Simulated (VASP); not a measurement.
Input of a VASP 6.6.1 run:

INCAR

```
SYSTEM = CuI
PREC = Accurate ; ENCUT = 520
EDIFF = 1E-6 ; ISMEAR = 0
SIGMA = 0.03 ; LREAL = .FALSE.
LASPH = .TRUE. ; NELM = 120
ALGO = Normal ; ISIF = 2
LWAVE = .FALSE. ; LCHARG = .TRUE.
LDIPOL = .TRUE. ; IDIPOL = 3
DIPOL = 0.5 0.5 0.500 ; GGA = PE
LELF = .TRUE. ; LVHAR = .TRUE.
LVACPOTAV = .TRUE. ; NBANDS = 66
GGA_COMPAT = .FALSE. ; NELMDL = -8
```

Contents of KPOINTS:

```
Automatic mesh
0
G
  6 4 1
  0 0 0
```

POSCAR

```
CuI
1.0
    4.2974554168      0.0000000000      0.0000000000
    0.0000000000      6.0775197157      0.0000000000
    0.0000000000      0.0000000000     24.7436367695
Cu I
6 6
Direct
    0.0000000000      0.0696081023      0.3104500008
    0.5000000000      0.4748457520      0.3659489309
    0.0000000000     -0.0118615400      0.4569893853
    0.5000000000      0.4881383753      0.5430106464
    0.0000000000     -0.0251543970      0.6340510604
    0.5000000000      0.5696080626      0.6895499809
    0.5000000000      0.2471484707      0.2771100155
    0.0000000000      0.7316887937      0.3712000543
    0.5000000000      0.2385707391      0.4558508145
    0.0000000000      0.7385706046      0.5441491717
    0.5000000000      0.2316887051      0.6287999536
    0.0000000000      0.7471483317      0.7228899857
```

Potentials or basis: VASP PAW PBE potentials, release 64 (Cu, I).

The run is started by

```console
$ cat potpaw_PBE.64/Cu/POTCAR potpaw_PBE.64/I/POTCAR > POTCAR
$ mpirun -np 1 vasp_std > vasp.out
```

(1) What does it give for the band gap on the k mesh?

(2) What does it give for the largest force?

Results:

(1) 1.48 eV.

(2) 0.016 eV/Å.

Caveat: spin-orbit coupling is left out, which moves the levels of the heavy elements.

Cost: the PBE single point behind this (12 atoms in its input) took 37 min (wall time) on one MPI rank of Intel Xeon 8259CL. The host was shared with other jobs, which can slow a run.
